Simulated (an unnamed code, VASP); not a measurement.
## Two plane-wave programs on ZrZn4N

```
CELL_PARAMETERS angstrom
3.46110 0.00000 0.00000
-1.73055 2.99740 0.00000
0.00000 0.00000 7.03578
ATOMIC_POSITIONS crystal
Zr 0.00000 0.00000 0.50000
Zn 0.33333 0.66667 0.75959
Zn 0.33333 0.66667 0.24041
Zn 0.66667 0.33333 0.75959
Zn 0.66667 0.33333 0.24041
N 0.00000 0.00000 0.00000
```

Change from the starting cell: species swapped into the TiCrB4 type (P6/mmm, No. 191).

Alike in both runs: task relaxation of cell and atoms; functional PBE; k mesh 6 × 6 × 4; occupations gaussian, width 0.1 eV; no spin polarisation.

|  | VASP | unnamed code |
| --- | --- | --- |
| version | VASP 6.6.1 | unnamed code |
| potentials or method | VASP PAW PBE potentials, release 64 (Zr_sv, Zn, N), cutoff 600 eV | scalar-relativistic, plane waves, PAW |
| valence electrons in the cell | 65 | 65 |

|  | VASP | unnamed code | unnamed code less VASP |
| --- | --- | --- | --- |
| gap on the k mesh at the Fermi level, each at its own relaxed structure (eV) | none | none | - |
| relaxed volume (Å³/atom) | 15.00 | 15.28 | +0.275 |
| relaxed length of the cell vector where the two differ most in proportion (Å) | 4.657 | 4.723 | +0.0667 |

A gap of «none» marks a metal or a gap that the smearing closes.

Noted on VASP's run: the volume moved by over 15 %.

How long it took:

- unnamed code: 220 s of wall time on 1 thread of an Arm Neoverse N1, started by `dft run input.yaml --threads 1 --pin off --max-ram 2048MiB --backend cpu --events-out ev --progress --plain --runs-dir out`.

Each time is that of a single run on a host shared with other jobs, which can slow it. The unnamed code's time covers its whole relaxation, of 20 steps. The unnamed code was a development build. These times show the scale of the cost.
